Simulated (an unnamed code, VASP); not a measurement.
# One calculation of InPd, two programs

File INCAR:

```
PREC = Accurate
ENCUT = 520
EDIFF = 1E-6
ISMEAR = 0
SIGMA = 0.15
LREAL = False
LASPH = True
NELM = 60
ALGO = Fast
ISIF = 2
LWAVE = False
LCHARG = False
GGA = PE
NBANDS = 18
```

The input KPOINTS:

```
regular mesh
0
Gamma
  14 14 14
```

File POSCAR:

```
InPd
1.0
    3.4209478219      0.0000000000      0.0000000000
    0.0000000000      3.4209478219      0.0000000000
    0.0000000000      0.0000000000      3.0738951443
In Pd
1 1
Direct
   -0.0161521247      0.0000000000      0.0000000000
    0.5174267493      0.5000000000      0.5000000000
```

Input for the unnamed code:

```yaml
crystal:
  lattice:
    - [3.4209478219, 0.0, 0.0]
    - [0.0, 3.4209478219, 0.0]
    - [0.0, 0.0, 3.0738951443]
  atoms:
    - { symbol: In, position: [-0.0161521247, 0.0, 0.0] }
    - { symbol: Pd, position: [0.5174267493, 0.5, 0.5] }
basis:
  ecutwfc: 420
kpoints:
  mp_grid: { grid: [14, 14, 14] }
hamiltonian:
  xc: pbe
scf:
  occupations: { method: gaussian, width: 0.15 }
output:
  forces: true
  stress: true
  eigenvalues: true
```

Change from the starting cell: mode 4 frozen in at -0.058 Å, strain +e along z and -e/2 along x and y -0.0700.

Alike in both runs: task single point; functional PBE; k mesh 14 × 14 × 14; occupations gaussian, width 0.15 eV; no spin polarisation.

|  | VASP | unnamed code |
| --- | --- | --- |
| version | VASP 6.6.1 | unnamed code |
| potentials or method | VASP PAW PBE potentials, release 64 (In_d, Pd) | scalar-relativistic, plane waves, PAW |
| plane-wave cutoff (eV) | 520 | 420 |
| valence electrons in the cell | 23 | 31 |

The unnamed code gave:

```
gap on the k mesh at the Fermi level (eV)                     : none
pressure (GPa)                                                : 1.3
traceless stress, the component that is largest in VASP (GPa) : 2.88
rms of the force components (eV/Å)                            : 0.248
```

Question: What did VASP give for the same quantities?

Answer: gap on the k mesh at the Fermi level (eV): none; pressure (GPa): 1.3; traceless stress, the component that is largest in VASP (GPa): 2.88; rms of the force components (eV/Å): 0.251.

Atom by atom the forces differ by 0.004 eV/Å (rms over components). A gap of «none» marks a metal or a gap that the smearing closes. VASP's potentials hold 23 valence electrons a cell and the unnamed code's 31, so a difference there can come from the potentials and not from the codes.

Run times:

|  | unnamed code | VASP |
| --- | --- | --- |
| wall time | 14 s | not given |
| run on | 1 thread | 1 core |
| processor | Intel Xeon 6975P-C (Granite Rapids) | virtual AMD Turin |
| launch command | `dft run input.yaml --threads 1 --pin off --max-ram 2048MiB --backend cpu --events-out ev --progress --plain --runs-dir out` | `mpirun -np 1 vasp_std > vasp.out` |

Each time is that of a single run on a host shared with other jobs, which can slow it. A run may also have computed things that aren't shown. The unnamed code was a development build.
